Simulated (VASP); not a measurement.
Runs of VASP 6.6.1 on CdS. It takes space group P3m1 (No. 156, trigonal). Conventional cell: a = 4.261 Å, b = 4.261 Å, c = 5.804 Å, α = 90.00°, β = 90.00°, γ = 120.00°. Cd (site symmetry 3m) has 3 S at 2.46 Å within 3.2 Å. Within 3.2 Å of S (site symmetry 3m) lie 3 Cd at 2.46 Å. 

```csv
task,level,cell,k mesh,cutoff (eV),smearing,grid for exact exchange (PRECFOCK),share of exact exchange,screening parameter,gap on the mesh (eV),pressure (GPa),largest force (eV/Å)
single point,B3LYP,as given,4 × 4 × 3,520,fermi-dirac 0.05 eV,Normal,0.2,-,2.74,0.5,-
single point,PBEsol-based global hybrid with 25 % exact exchange,as given,4 × 4 × 3,520,fermi-dirac 0.05 eV,Normal,0.25,-,3.16,(c),0.02
dielectric tensor,PBEsol,as given,7 × 7 × 5,520,gaussian 0.01 eV,-,-,-,1.42,-,-
single point,PBE-based screened hybrid with 25 % exact exchange,as given,4 × 4 × 3,520,fermi-dirac 0.05 eV,Normal,0.25,0.4 1/Å,(a),-0.4,0.01
single point,PBE0,as given,4 × 4 × 3,520,fermi-dirac 0.05 eV,Normal,0.25,-,(b),-0.7,0.02
relaxation of cell and atoms,HSE06,relaxed,4 × 4 × 3,600,fermi-dirac 0.05 eV,Normal,0.25,0.2079 1/Å,2.54,0.0,0.01
```

Alike in all rows: potentials or basis VASP PAW PBE potentials, release 64 (Cd, S); no spin polarisation.

Q: Fill in the values left out.

A: (a) 2.12; (b) 3.22; (c) -1.6.

Caveats: some runs use coarse meshes; the PAW data sets were made with another functional, which shifts forces and pressure a little; the relaxation moved the vacuum too, so the length across it says nothing of the material (at least some runs).

A k mesh can miss the band edges, and the runs leave out spin-orbit coupling on Cd.

Run times: 6 timed runs behind this (inputs of 2 atoms) needed 3.1 to 77 min of wall time each (median 7.2 min), on one MPI rank of various Intel Xeon processors. For example: B3LYP single point, 5.9 min; PBE0 single point, 8.5 min; HSE06 cell relaxation, 77 min. Launch command: `mpirun -np 1 vasp_std > vasp.out`. Each time covers all that its run computed. The hosts were shared with other jobs, which can slow a run.
